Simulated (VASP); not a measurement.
Set up this calculation in VASP 6.6.1, as the native input.

| Item | Value |
| --- | --- |
| Task | relaxation of cell and atoms |
| Functional | PBEsol |
| Potentials or basis | VASP PAW PBE potentials, release 64 (Ni) |
| Cutoff | 600 eV |
| k mesh | 9 × 9 × 9 |
| Occupations | gaussian, width 0.1 eV |
| Spin | no spin polarisation |
| Dipole correction | no |
| Further INCAR settings | ALGO = Normal; EDIFF = 1e-07; IBRION = 2; EDIFFG = -0.04; NSW = 90; ISIF = 3 |

The structure of Ni lies in POSCAR:

```
Ni
1.0
    1.3160372222      0.7598144445      1.6994372143
   -1.3160372222      0.7598144445      1.6994372143
    0.0000000000     -1.5196288890      1.6994372143
Ni
1
Direct
    0.0000000000      0.0000000000      0.0000000000
```

These files were run (other wordings do the same):

INCAR

```
SYSTEM = Ni
PREC = Accurate
ENCUT = 600
EDIFF = 1E-7
ISMEAR = 0
SIGMA = 0.1
LREAL = .FALSE.
LASPH = .TRUE.
NELM = 120
ALGO = Normal
ISIF = 3
LWAVE = .FALSE.
LCHARG = .FALSE.
GGA = PS
IBRION = 2
NSW = 90
EDIFFG = -0.04
GGA_COMPAT = .FALSE.
NELMIN = 4
```

KPOINTS

```
regular mesh
0
G
  9 9 9
  0 0 0
```

Potentials or basis: VASP PAW PBE potentials, release 64 (Ni).

The run is started by

```console
$ cat potpaw_PBE.64/Ni/POTCAR > POTCAR
$ mpirun -np 1 vasp_std > vasp.out
```

Results of the run:

| Property | Result |
| --- | --- |
| Relaxed volume | 10.32 Å³/atom |
| Relaxed cell | a = 2.442 Å, b = 2.442 Å, c = 2.442 Å, α = 60.11°, β = 60.11°, γ = 60.11° |
| Space group after relaxing (to 0.1 Å) | Fm-3m (No. 225) |
| Energy gained by relaxing | 270.0 meV/atom |
| Ionic steps | 8 |
| Pressure after relaxing | -0.4 GPa |
| Band gap on the k mesh | zero (bands 5 and 6 overlap by 0.97 eV) |

Caveat: the PAW data sets were made with another functional, which shifts forces and pressure a little; the run has no spin polarisation.

It took 32 s on 1 thread of Intel(R) Xeon(R) Platinum 8375C CPU @ 2.90GHz (Ice Lake), with other jobs on the host, peak memory 0.13 GiB.
